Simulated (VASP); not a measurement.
Set up this calculation in VASP 6.6.1, as the native input.

- Task: single point
- Functional: PBE
- Dispersion: D3(BJ)
- Potentials or basis: VASP PAW PBE potentials, release 64 (Ge_d)
- Cutoff: 520 eV
- k mesh: 9 × 9 × 1
- Occupations: gaussian, width 0.1 eV
- Spin: no spin polarisation
- Dipole correction: yes
- Further INCAR settings: ALGO = Normal; EDIFF = 1e-06; NBANDS = 36

The structure of Ge lies in POSCAR:

```
Ge
1.0
    4.0226895460      0.0000000000      0.0000000000
   -2.0113447730      3.4837513384      0.0000000000
    0.0000000000      0.0000000000     18.8685220369
Ge
4
Direct
    0.3333333333      0.6666666667      0.2747571330
    0.6666666667      0.3333333333      0.2384924474
    0.6666666667      0.3333333333      0.4965159443
    1.0000000000      0.0000000000      0.4602512588
```

The input as run:

INCAR

```
  ALGO = Normal
  DIPOL = 0.5 0.5 0.368
  EDIFF = 1E-6
  ENCUT = 520
  GGA = PE
  IDIPOL = 3
  ISIF = 2
  ISMEAR = 0
  IVDW = 12
  LASPH = True
  LCHARG = True
  LDIPOL = True
  LELF = True
  LREAL = False
  LVACPOTAV = True
  LVHAR = True
  LWAVE = False
  NBANDS = 36
  NELM = 100
  PREC = Accurate
  SIGMA = 0.1
```

KPOINTS

```
k-points
0
Gamma
  9 9 1
```

Potentials or basis: VASP PAW PBE potentials, release 64 (Ge_d).

Command:

```console
$ cat potpaw_PBE.64/Ge_d/POTCAR > POTCAR
$ mpirun -np 1 vasp_std > vasp.out
```

It gave:

```yaml
Largest_force: 0.145 eV/Å
Band_gap_on_the_k_mesh: zero (filled and empty bands touch)
Dispersion_energy_per_atom: -0.214 eV
```

Run time: 99 s on 1 thread of Intel(R) Xeon(R) 6975P-C (Granite Rapids), with other jobs on the host, peak memory 0.38 GiB.
